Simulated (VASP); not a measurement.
ScAl:

```
Sc Al
1.0
     3.37035    0.00000    0.00000
     0.00000    3.37035    0.00000
     0.00000    0.00000    3.37035
Sc Al
1 1
Direct
  0.50000 0.50000 0.50000
  0.00000 0.00000 0.00000
```

* Program: VASP 6.6.1
* Task: relaxation of volume and atoms at fixed shape
* Functional: LDA
* Potentials or basis: VASP PAW LDA potentials, release 64 (Sc_sv, Al)
* Cutoff: 500 eV
* k mesh: 6 × 6 × 6
* Occupations: fermi-dirac, width 0.05 eV
* Spin: no spin polarisation

At the start: pressure -4.2 GPa; volume 19.14 Å³/atom.

Problem. Where does the relaxation end?

Solution. Over 3 steps the energy falls by 13.5 meV/atom and the volume is 18.15 Å³/atom (-5.2 %); space group Pm-3m (No. 221, to 0.1 Å) before and after.

Step by step:
```
step  energy change (eV)  largest force (eV/Å)  pressure (GPa)  volume (Å³)
   1              0.0000                0.0000           -4.20        38.28
   2             -0.0229                0.0000            1.86        35.57
   3             -0.0271                0.0000            0.01        36.30
```

Final structure:
```
Sc Al
1.0
     3.31119    0.00000    0.00000
     0.00000    3.31119    0.00000
     0.00000    0.00000    3.31119
Sc Al
1 1
Direct
  0.50000 0.50000 0.50000
  0.00000 0.00000 0.00000
```

The LDA cell relaxation behind this (2 atoms in its input) needed 19 s on one MPI rank of Intel Xeon 8481C. Launch command: `mpirun -np 1 vasp_std > vasp.out`. The host was shared with other jobs, which can slow a run.
